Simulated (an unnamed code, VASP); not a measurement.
**Two plane-wave programs on LaAl2N3**

INCAR

```
SYSTEM = LaAl2N3
  PREC = Accurate
  ENCUT = 520
  EDIFF = 1E-6
  ISMEAR = -1
  SIGMA = 0.02
  LREAL = .FALSE.
  LASPH = .TRUE.
  NELM = 60
  ALGO = Normal
  ISIF = 2
  LWAVE = .FALSE.
  LCHARG = .FALSE.
  GGA = PE
  NBANDS = 25
```

Contents of KPOINTS:

```
Automatic mesh
0
G
  8 8 8
  0 0 0
```

Contents of POSCAR:

```
LaAl2N3
1.0
   -1.7551074780      1.7551074780      6.5007344230
    1.7551074780     -1.7551074780      6.5007344230
    1.7551074780      1.7551074780     -6.5007344230
La N Al
1 3 2
Direct
    0.0000000000      0.0000000000      0.0000000000
    0.8164603309      0.8164603309      0.0000000000
    0.1835396691      0.1835396691      0.0000000000
    0.5000000000      0.5000000000      0.0000000000
    0.3283974154      0.3283974154      0.0000000000
    0.6716025846      0.6716025846      0.0000000000
```

Input for the unnamed code:

```yaml
crystal:
  lattice:
    - [-1.755107478, 1.755107478, 6.500734423]
    - [1.755107478, -1.755107478, 6.500734423]
    - [1.755107478, 1.755107478, -6.500734423]
  atoms:
    - { symbol: La, position: [0.0, 0.0, 0.0] }
    - { symbol: "N", position: [0.8164603309, 0.8164603309, 0.0] }
    - { symbol: Al, position: [0.3283974154, 0.3283974154, 0.0] }
    - { symbol: "N", position: [0.1835396691, 0.1835396691, 0.0] }
    - { symbol: Al, position: [0.6716025846, 0.6716025846, 0.0] }
    - { symbol: "N", position: [0.5, 0.5, 0.0] }
kpoints:
  mp_grid: { grid: [8, 8, 8] }
hamiltonian:
  xc: pbe
scf:
  occupations: { method: fermi_dirac, width: 0.02 }
  n_extra_bands: 5
output:
  forces: true
  stress: true
  eigenvalues: true
```

Alike in both runs: task single point; functional PBE; k mesh 8 × 8 × 8; occupations fermi-dirac, width 0.02 eV; no spin polarisation.

|  | VASP | unnamed code |
| --- | --- | --- |
| version | VASP 6.6.1 | unnamed code |
| potentials or method | VASP PAW PBE potentials, release 64 (La, N, Al) | plane waves, PAW |
| plane-wave cutoff (eV) | 520 | 420 |
| valence electrons in the cell | 32 | 32 |

VASP gave:

```
pressure (GPa)                     : -4.6
rms of the force components (eV/Å) : 0.065
```

Problem. What did the unnamed code give for the same quantities?

Solution. Pressure (GPa): -4.4; rms of the force components (eV/Å): 0.070.

Spin-orbit coupling is off throughout.

How long it took:

|  | unnamed code | VASP |
| --- | --- | --- |
| wall time | 2.6 s | not given |
| run on | 2 threads | 1 core |
| processor | Arm Neoverse V2 | Intel Xeon 6975P-C (Granite Rapids) |
| launch command | `dft run input.yaml --threads 2 --pin off --max-ram 3686MiB --backend cpu --events-out ev --progress --plain --runs-dir out` | `mpirun -np 1 vasp_std > vasp.out` |

Each time is that of a single run on a host shared with other jobs, which can slow it. A run may also have computed things that aren't shown. The unnamed code was a development build.
